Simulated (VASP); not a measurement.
Write the native input for VASP 6.6.1 that does the following.

| Property | Result |
| --- | --- |
| Task | single point |
| Functional | PBE |
| Potentials or basis | VASP PAW PBE potentials, release 64 (Al, Ga_d) |
| Cutoff | 500 eV |
| k mesh | 4 × 4 × 4 |
| Occupations | gaussian, width 0.2 eV |
| Spin | no spin polarisation |
| Dipole correction | no |
| Further INCAR settings | ALGO = Normal; EDIFF = 1e-06; NBANDS = 34 |

The structure of Al4Ga3 lies in POSCAR:

```
Al4Ga3
1.0
    0.0000000000      4.5701834251      4.5701834251
    4.5701834251      0.0000000000      4.5701834251
    4.5701834251      4.5701834251      0.0000000000
Al Ga
4 3
Direct
    0.8507472898      0.8507472898      0.8507472898
    0.8507472898      0.8507472898      0.4477581306
    0.8507472898      0.4477581306      0.8507472898
    0.4477581306      0.8507472898      0.8507472898
    0.0000000000      0.0000000000      0.0000000000
    0.2500000000      0.2500000000      0.2500000000
    0.5000000000      0.5000000000      0.5000000000
```

The cell was generated, and may not be a known phase.

One way to write it, as run:

INCAR

```
SYSTEM = Al4Ga3
ALGO = Normal
EDIFF = 1E-6
ENCUT = 500
GGA = PE
GGA_COMPAT = .FALSE.
ISIF = 2
ISMEAR = 0
LASPH = .TRUE.
LCHARG = .TRUE.
LELF = .TRUE.
LREAL = .FALSE.
LVHAR = .TRUE.
LWAVE = .FALSE.
NBANDS = 34
NELM = 120
PREC = Accurate
SIGMA = 0.2
```

KPOINTS

```
k-points
0
G
  4 4 4
  0 0 0
```

Potentials or basis: VASP PAW PBE potentials, release 64 (Al, Ga_d).

Launch:

```console
$ cat potpaw_PBE.64/Al/POTCAR potpaw_PBE.64/Ga_d/POTCAR > POTCAR
$ mpirun -np 1 vasp_std > vasp.out
```

It gave:

The pressure is 0.1 GPa. The largest force is 0.108 eV/Å and the band gap on the k mesh is zero (an odd number of electrons rules out a gap without spin polarisation).

Run time: 56 s on 1 thread of Intel Xeon 8481C, with other jobs on the host, peak memory 0.33 GiB.
